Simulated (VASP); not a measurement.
# VSi15 (F-43m) in VASP: single point with PBEsol+U

Aim: the single point of VSi15 with PBEsol+U.

All numbers are computed with VASP 6.6.1; they aren't measurements. Logs are shortened: lines on timing, memory, paths and dates and some standing lists are left out, and cuts for length are marked.

## Step 1: The cell of the first run

The structure is cubic, space group F-43m (No. 216). Conventional cell: a = 10.874 Å, b = 10.874 Å, c = 10.874 Å, α = 90.00°, β = 90.00°, γ = 90.00°. V (site symmetry -43m) has 4 Si at 2.45 Å within 3.2 Å. Si (site symmetry 2mm) has 4 Si at 2.33 to 2.35 Å within 3.1 Å. Within 3.1 Å of Si (site symmetry -43m) lie 4 Si at 2.35 Å. Within 3.1 Å of Si (site symmetry 3m) lie 3 Si at 2.33 Å and 1 V at 2.45 Å. Si (site symmetry 3m) has 4 Si at 2.35 Å within 3.1 Å.

## Step 2: Single point, PBEsol+U, collinear spin

Contents of INCAR:

```
SYSTEM = VSi15
ALGO = All
EDIFF = 1E-6
ENCUT = 530
GGA = PS
GGA_COMPAT = .False.
ISEARCH = 1
ISIF = 2
ISMEAR = 0
ISPIN = 2
KPAR = 4
LASPH = .True.
LCHARG = .True.
LDAU = .True.
LDAUJ = 0 0
LDAUL = 2 -1
LDAUPRINT = 1
LDAUTYPE = 2
LDAUU = 3 0
LMAXMIX = 4
LORBIT = 11
LREAL = .False.
LVHAR = .True.
LWAVE = .False.
MAGMOM = 1.96 -0.01 0 0 0 0 -0.01 0 -0.09 -0.09 -0.09 0 -0.09 0 0 0
NBANDS = 54
NELM = 300
PREC = Accurate
SIGMA = 0.05
```

Contents of KPOINTS:

```
k-points
0
Gamma
  3 3 3
  0 0 0
```

Contents of POSCAR:

```
VSi15
1.0
    0.0000000000      5.4370000000      5.4370000000
    5.4370000000      0.0000000000      5.4370000000
    5.4370000000      5.4370000000      0.0000000000
V Si
1 15
Direct
    0.0000000000      1.0000000000      0.0000000000
    0.9989704830      0.9989704830      0.5010295170
    0.9989704830      0.5010295170      0.9989704830
    0.9989704830      0.5010295170      0.5010295170
    0.5010295170      0.9989704830      0.9989704830
    0.5010295170      0.9989704830      0.5010295170
    0.5010295170      0.5010295170      0.9989704830
    0.5000000000      0.5000000000      0.5000000000
    0.1302364601      0.1302364601      0.1302364601
    0.1302364601      0.1302364601      0.6092906198
    0.1302364601      0.6092906198      0.1302364601
    0.1259483344      0.6246838885      0.6246838885
    0.6092906198      0.1302364601      0.1302364601
    0.6246838885      0.1259483344      0.6246838885
    0.6246838885      0.6246838885      0.1259483344
    0.6246838885      0.6246838885      0.6246838885
```

Potentials or basis: VASP PAW PBE potentials, release 64 (V_sv, Si).

On the command line:

```
$ cat potpaw_PBE.64/V_sv/POTCAR potpaw_PBE.64/Si/POTCAR > POTCAR
$ mpirun -np 4 vasp_std > vasp.out
```

OUTCAR:

```text
SYSTEM = VSi15
   EDIFF = 1E-6
   ENCUT = 530
   GGA = PS
   ISIF = 2
   ISMEAR = 0
   ISPIN = 2
   LASPH = .True.
   LORBIT = 11
   LREAL = .False.
   NELM = 300
   PREC = Accurate

 ion  position               nearest neighbor table
   1  0.000  0.000  0.000-  10 2.45  11 2.45  13 2.45   9 2.45
   2  0.999  0.999  0.501-   9 2.33  10 2.33  12 2.35  14 2.35
   3  0.999  0.501  0.999-   9 2.33  11 2.33  12 2.35  15 2.35
   4  0.999  0.501  0.501-  10 2.33  11 2.33  12 2.35  16 2.35
   5  0.501  0.999  0.999-   9 2.33  13 2.33  14 2.35  15 2.35
   6  0.501  0.999  0.501-  10 2.33  13 2.33  14 2.35  16 2.35
[... 8 lines left out ...]
  15  0.625  0.625  0.126-   8 2.35   7 2.35   3 2.35   5 2.35
  16  0.625  0.625  0.625-   8 2.35   6 2.35   7 2.35   4 2.35

  LATTYP: Found a face centered cubic cell.
 ALAT       =    10.8740000000

  Lattice vectors:

 A1 = (   0.0000000000,   5.4370000000,   5.4370000000)
 A2 = (   5.4370000000,   0.0000000000,   5.4370000000)
 A3 = (   5.4370000000,   5.4370000000,   0.0000000000)

Analysis of symmetry for initial positions (statically):
=====================================================================
 Subroutine PRICEL returns:
 Original cell was already a primitive cell.

 Routine SETGRP: Setting up the symmetry group for a
 face centered cubic supercell.

 Subroutine GETGRP returns: Found 24 space group operations
 (whereof 24 operations were pure point group operations)
 out of a pool of 48 trial point group operations.

The static configuration has the point symmetry T_d .

Analysis of symmetry for dynamics (positions and initial velocities):
=====================================================================
 Subroutine PRICEL returns:
 Original cell was already a primitive cell.

 Routine SETGRP: Setting up the symmetry group for a
 face centered cubic supercell.

 Subroutine GETGRP returns: Found 24 space group operations
 (whereof 24 operations were pure point group operations)
 out of a pool of 48 trial point group operations.

The dynamic configuration has the point symmetry T_d .

Analysis of structural, dynamic, and magnetic symmetry:
=====================================================================
 Subroutine PRICEL returns:
 Original cell was already a primitive cell.

 Routine SETGRP: Setting up the symmetry group for a
 face centered cubic supercell.

 Subroutine GETGRP returns: Found  8 space group operations
 (whereof  8 operations were pure point group operations)
 out of a pool of 48 trial point group operations.

The overall configuration has the point symmetry D_2d.

 Subroutine INISYM returns: Found  8 space group operations
 (whereof  8 operations are pure point group operations),
 and found     1 'primitive' translations

----------------------------------------------------------------------------------------

                                     Primitive cell

  volume of cell :     321.4460

  direct lattice vectors                    reciprocal lattice vectors
     0.000000000  5.437000000  5.437000000    -0.091962479  0.091962479  0.091962479
     5.437000000  0.000000000  5.437000000     0.091962479 -0.091962479  0.091962479
     5.437000000  5.437000000  0.000000000     0.091962479  0.091962479 -0.091962479

  length of vectors
     7.689079139  7.689079139  7.689079139     0.159283687  0.159283687  0.159283687

  position of ions in fractional coordinates (direct lattice)
     0.000000000  0.000000000  0.000000000
     0.998970483  0.998970483  0.501029517
     0.998970483  0.501029517  0.998970483
     0.998970483  0.501029517  0.501029517
     0.501029517  0.998970483  0.998970483
     0.501029517  0.998970483  0.501029517
[... 8 lines left out ...]
     0.624683889  0.624683889  0.125948334
[... 101 lines left out ...]
   J (eV)           for each species LDAUJ =   0.0  0.0
   GGA     = PS    functional components
   LHFCALC =     F    Hartree Fock is set to
   AEXX    =    0.0000 exact exchange contribution
   IVDW    =     0    specifies the selected vdW correction
   LEPSILON=     F    determine dielectric tensor
   LRPA    =     F    only Hartree local field effects (RPA)
 spin polarized calculation
 Gauss-broadening in eV      SIGMA  =   0.05
  energy-cutoff  :      530.00
  volume of cell :      321.45
 maximum number of plane-waves:      8972
 NGX is ok and might be reduce to    60

atom =   1  type =  1  l = 2

 onsite density matrix

spin component  1

  0.4091  0.0000  0.0000  0.0000 -0.0000
  0.0000  0.4092 -0.0000  0.0000  0.0000
  0.0000 -0.0000  0.7861  0.0000  0.0000
  0.0000  0.0000  0.0000  0.4092  0.0000
 -0.0000  0.0000  0.0000  0.0000  0.7861

spin component  2

  0.0903  0.0000  0.0000 -0.0000  0.0000
  0.0000  0.0902  0.0000  0.0000 -0.0000
  0.0000  0.0000  0.0168  0.0000  0.0000
 -0.0000  0.0000  0.0000  0.0902 -0.0000
  0.0000 -0.0000  0.0000 -0.0000  0.0168

 occupancies and eigenvectors

  o =  0.0168  v =  0.0000  0.0000  0.0000  0.0000  0.0000  0.0000 -0.0000  0.0000 -0.0000 -1.0000      0.0000  0.0000  0.0000  0.0000  0.0000  0.0000  0.0000  0.0000  0.0000  0.0000
  o =  0.0168  v =  0.0000  0.0000  0.0000  0.0000  0.0000  0.0000 -0.0000  1.0000  0.0000  0.0000      0.0000  0.0000  0.0000  0.0000  0.0000  0.0000  0.0000  0.0000  0.0000  0.0000
  o =  0.0902  v =  0.0000  0.0000  0.0000  0.0000  0.0000  0.0000  0.1350  0.0000  0.9908 -0.0000      0.0000  0.0000  0.0000  0.0000  0.0000  0.0000  0.0000  0.0000  0.0000  0.0000
  o =  0.0902  v =  0.0000  0.0000  0.0000  0.0000  0.0000  0.0000  0.9908  0.0000 -0.1350 -0.0000      0.0000  0.0000  0.0000  0.0000  0.0000  0.0000  0.0000  0.0000  0.0000  0.0000
  o =  0.0903  v =  0.0000  0.0000  0.0000  0.0000  0.0000  1.0000  0.0000  0.0000  0.0000  0.0000      0.0000  0.0000  0.0000  0.0000  0.0000  0.0000  0.0000  0.0000  0.0000  0.0000
  o =  0.4091  v =  1.0000  0.0000  0.0000  0.0000  0.0000  0.0000  0.0000  0.0000  0.0000  0.0000      0.0000  0.0000  0.0000  0.0000  0.0000  0.0000  0.0000  0.0000  0.0000  0.0000
  o =  0.4092  v =  0.0000 -0.2738  0.0000 -0.9618  0.0000  0.0000  0.0000  0.0000  0.0000  0.0000      0.0000  0.0000  0.0000  0.0000  0.0000  0.0000  0.0000  0.0000  0.0000  0.0000
  o =  0.4092  v =  0.0000 -0.9618  0.0000  0.2738  0.0000  0.0000  0.0000  0.0000  0.0000  0.0000      0.0000  0.0000  0.0000  0.0000  0.0000  0.0000  0.0000  0.0000  0.0000  0.0000
  o =  0.7861  v =  0.0000  0.0000  1.0000  0.0000 -0.0000  0.0000  0.0000  0.0000  0.0000  0.0000      0.0000  0.0000  0.0000  0.0000  0.0000  0.0000  0.0000  0.0000  0.0000  0.0000
  o =  0.7861  v =  0.0000  0.0000  0.0000  0.0000  1.0000  0.0000  0.0000  0.0000  0.0000  0.0000      0.0000  0.0000  0.0000  0.0000  0.0000  0.0000  0.0000  0.0000  0.0000  0.0000

 number of electron      73.0000003 magnetization       3.0000000

 Free energy of the ion-electron system (eV)
  ---------------------------------------------------
  ext. energy  EPLUGINS =         0.00000000
  ---------------------------------------------------
  free energy    TOTEN  =       -90.16501419 eV

  energy without entropy =      -90.15163078  energy(sigma->0) =      -90.15832249

 E-fermi :   5.8702     XC(G=0):  -9.6086

 val. band max:        5.8561279578   @ k =   0.3333   0.3333   0.0000
 cond. band min:       5.8869352996   @ k =   0.3333   0.0000   0.0000
 fundamental gap:      0.0308073418
 Fermi energy:         5.8702275694

 spin component 1

 k-point     1 :       0.0000    0.0000    0.0000
  band No.  band energies     occupation
      1     -58.5516      1.00000
      2     -32.5589      1.00000
      3     -32.5589      1.00000
      4     -32.5589      1.00000
      5      -6.1535      1.00000
      6      -3.9519      1.00000
[... 295 lines left out ...]
     47       9.0164      0.00000
     48       9.1281      0.00000
 Fermi energy:         5.8702275694

 spin component 2

 k-point     1 :       0.0000    0.0000    0.0000
  band No.  band energies     occupation
      1     -56.1838      1.00000
      2     -30.2027      1.00000
      3     -30.2027      1.00000
      4     -30.2026      1.00000
      5      -6.1352      1.00000
      6      -3.9300      1.00000
[... 295 lines left out ...]
     47       9.0454      0.00000
     48       9.1912      0.00000
 [bands above 48 left out]

------------------------ aborting loop because EDIFF is reached ----------------------------------------

  FORCE on cell =-STRESS in cart. coord.  units (eV):
  Direction    XX          YY          ZZ          XY          YZ          ZX
  --------------------------------------------------------------------------------------
  -------------------------------------------------------------------------------------
  Total        4.0251946      4.0251946      4.0264421      0.0000000      0.0000000      0.0000000
  in kB       20.0627039     20.0627039     20.0689221      0.0000000      0.0000000      0.0000000
  external PRESSURE =      20.0647766 kB  Pullay stress =       0.0000000 kB

 VOLUME and BASIS-vectors are now :
 -----------------------------------------------------------------------------
  energy-cutoff  :      530.00
  volume of cell :      321.45
      direct lattice vectors                 reciprocal lattice vectors
     0.000000000  5.437000000  5.437000000    -0.091962479  0.091962479  0.091962479
     5.437000000  0.000000000  5.437000000     0.091962479 -0.091962479  0.091962479
     5.437000000  5.437000000  0.000000000     0.091962479  0.091962479 -0.091962479

 POSITION                                       TOTAL-FORCE (eV/Angst)
 -----------------------------------------------------------------------------------
      0.00000      0.00000      0.00000         0.000000     -0.000000      0.000000
      8.15550      8.15550     10.86281         0.000000     -0.000000     -0.006828
      8.15550     10.86281      8.15550         0.000000     -0.006797      0.000000
      5.44819      8.15550      8.15550         0.006797     -0.000000      0.000000
     10.86281      8.15550      8.15550        -0.006797     -0.000000      0.000000
      8.15550      5.44819      8.15550         0.000000      0.006797      0.000000
[... 8 lines left out ...]
      4.08119      4.08119      6.79281         0.004190      0.004190     -0.004195
      6.79281      6.79281      6.79281        -0.004190     -0.004190     -0.004195
 -----------------------------------------------------------------------------------
    total drift:                                0.000000      0.000000      0.000000

  FREE ENERGIE OF THE ION-ELECTRON SYSTEM (eV)
  ---------------------------------------------------
  free  energy   TOTEN  =       -90.1650141942 eV

  energy  without entropy=      -90.1516296060  energy(sigma->0) =      -90.15832190

 total charge

# of ion       s       p       d       tot
------------------------------------------
    1        2.309   6.131   3.080  11.521
    2        0.753   0.938   0.000   1.691
    3        0.753   0.938   0.000   1.691
    4        0.753   0.938   0.000   1.691
    5        0.753   0.938   0.000   1.691
    6        0.753   0.938   0.000   1.691
[... 8 lines left out ...]
   15        0.752   0.938   0.000   1.690
   16        0.752   0.938   0.000   1.690
--------------------------------------------------
tot         13.689  20.223   3.080  36.993

 magnetization (x)

# of ion       s       p       d       tot
------------------------------------------
    1        0.032   0.011   2.481   2.523
    2        0.002   0.010   0.000   0.012
    3        0.002   0.010   0.000   0.012
    4        0.002   0.010   0.000   0.012
    5        0.002   0.010   0.000   0.012
    6        0.002   0.010   0.000   0.012
[... 8 lines left out ...]
   15       -0.002   0.004   0.000   0.002
   16       -0.002   0.004   0.000   0.002
--------------------------------------------------
tot          0.002   0.120   2.481   2.604
```

Wall time 7.1 min (4 MPI ranks of Intel Xeon Platinum 8559C (Emerald Rapids), shared host); peak memory 0.86 GiB.

What came out:

```yaml
Free_energy: -90.1650 eV
Pressure: 2.0 GPa
Largest_force: 0.031 eV/Å
Band_gap_on_the_k_mesh: zero (filled and empty bands overlap)
Net_moment: 3.00 μB per cell
Site_moments: V +2.52; Si +0.01, +0.00, -0.00 (each value once) μB
Valence_electrons_inside_the_program's_atomic_spheres: V 11.52; Si 1.69, 1.72 (each value once)
```

Forces on the atoms (eV/Å):
```
V    0.000  0.000  0.000
Si   0.000  0.000 -0.007
Si   0.000 -0.007  0.000
Si   0.007  0.000  0.000
Si  -0.007  0.000  0.000
Si   0.000  0.007  0.000
Si   0.000  0.000  0.007
Si   0.000  0.000  0.000
Si  -0.018 -0.018 -0.018
Si   0.018  0.018 -0.018
Si   0.018 -0.018  0.018
Si  -0.004  0.004  0.004
Si  -0.018  0.018  0.018
Si   0.004 -0.004  0.004
Si   0.004  0.004 -0.004
Si  -0.004 -0.004 -0.004
```

Eigenvalues of the final occupation matrices:
| site | spin | trace | eigenvalues |
| --- | --- | --- | --- |
| site 1 d | 1 | 2.80 | 0.41 0.41 0.41 0.79 0.79 |
| site 1 d | 2 | 0.30 | 0.02 0.02 0.09 0.09 0.09 |

Caveat: the PAW data sets were made with another functional, which shifts forces and pressure a little; the U is typed as a test and isn't derived for this compound.

The gap in the log of VASP goes by the Fermi energy; the results here count the filled bands.